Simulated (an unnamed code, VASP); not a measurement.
**Two plane-wave programs on Ta5N**

Contents of INCAR:

```
SYSTEM = Ta5N
PREC = Accurate
ENCUT = 600
EDIFF = 1E-7
ISMEAR = 0
SIGMA = 0.1
LREAL = .False.
LASPH = .True.
NELM = 100
ALGO = Normal
ISIF = 3
LWAVE = .False.
LCHARG = .False.
GGA = PE
IBRION = 2
NSW = 100
EDIFFG = -0.01
```

File KPOINTS:

```
regular mesh
0
Gamma
  6 6 10
  0 0 0
```

The input POSCAR:

```
Ta5N
1.0
    6.3871221063      0.0000000000      0.0000000000
    0.0000000000      6.3871221063      0.0000000000
    0.0000000000      0.0000000000      3.7902967942
Ta N
5 1
Direct
    0.2970372469      0.2970372469      0.5000000000
    0.7029627531      0.7029627531      0.5000000000
    0.7029627531      0.2970372469      0.5000000000
    0.2970372469      0.7029627531      0.5000000000
    0.0000000000      0.0000000000      0.5000000000
    0.0000000000      0.0000000000      0.0000000000
```

Input for the unnamed code:

```yaml
crystal:
  lattice:
    - [6.3871221063, 0.0, 0.0]
    - [0.0, 6.3871221063, 0.0]
    - [0.0, 0.0, 3.7902967942]
  atoms:
    - { symbol: Ta, position: [0.2970372469, 0.2970372469, 0.5] }
    - { symbol: Ta, position: [0.7029627531, 0.7029627531, 0.5] }
    - { symbol: Ta, position: [0.7029627531, 0.2970372469, 0.5] }
    - { symbol: Ta, position: [0.2970372469, 0.7029627531, 0.5] }
    - { symbol: Ta, position: [0.0, 0.0, 0.5] }
    - { symbol: "N", position: [0.0, 0.0, 0.0] }
basis:
  ecutwfc: 420
kpoints:
  mp_grid: { grid: [6, 6, 10] }
hamiltonian:
  xc: pbe
scf:
  occupations: { method: gaussian, width: 0.1 }
output:
  forces: true
  stress: true
  eigenvalues: true
  write_density: true
  write_potential: true
  elf: true
  volumetric_format: npy
relax:
  adjacent_minimum: "off"
  f_tol: 0.01
  max_steps: 80
  cell: { stress_tol: 0.05 }
```

Alike in both runs: task relaxation of cell and atoms; functional PBE; k mesh 6 × 6 × 10; occupations gaussian, width 0.1 eV; no spin polarisation.

|  | VASP | unnamed code |
| --- | --- | --- |
| version | VASP 6.6.1 | unnamed code |
| potentials or method | VASP PAW PBE potentials, release 64 (Ta_pv, N) | scalar-relativistic, plane waves, PAW |
| plane-wave cutoff (eV) | 600 | 420 |
| valence electrons in the cell | 60 | 70 |

```csv
,VASP,unnamed code,unnamed code less VASP
"gap on the k mesh at the Fermi level, each at its own relaxed structure (eV)",none,none,-
relaxed volume (Å³/atom),25.96,25.91,-0.053
relaxed length of the cell vector where the two differ most in proportion (Å),3.799,3.794,-0.0045
```

A gap of «none» marks a metal or a gap that the smearing closes. VASP's potentials hold 60 valence electrons a cell and the unnamed code's 70, so a difference there can come from the potentials and not from the codes.

Spin-orbit coupling is off throughout.

Run times:

- unnamed code: 28 s of wall time on 1 thread of an AMD EPYC 9R45 (Zen 5), started by `dft run input.yaml --threads 1 --pin off --max-ram 2560MiB --backend cpu --events-out ev --progress --plain --runs-dir out`.

Each time is that of a single run on a host shared with other jobs, which can slow it. The unnamed code's time covers its whole relaxation, of 4 steps. The unnamed code was a development build. These times show the scale of the cost.
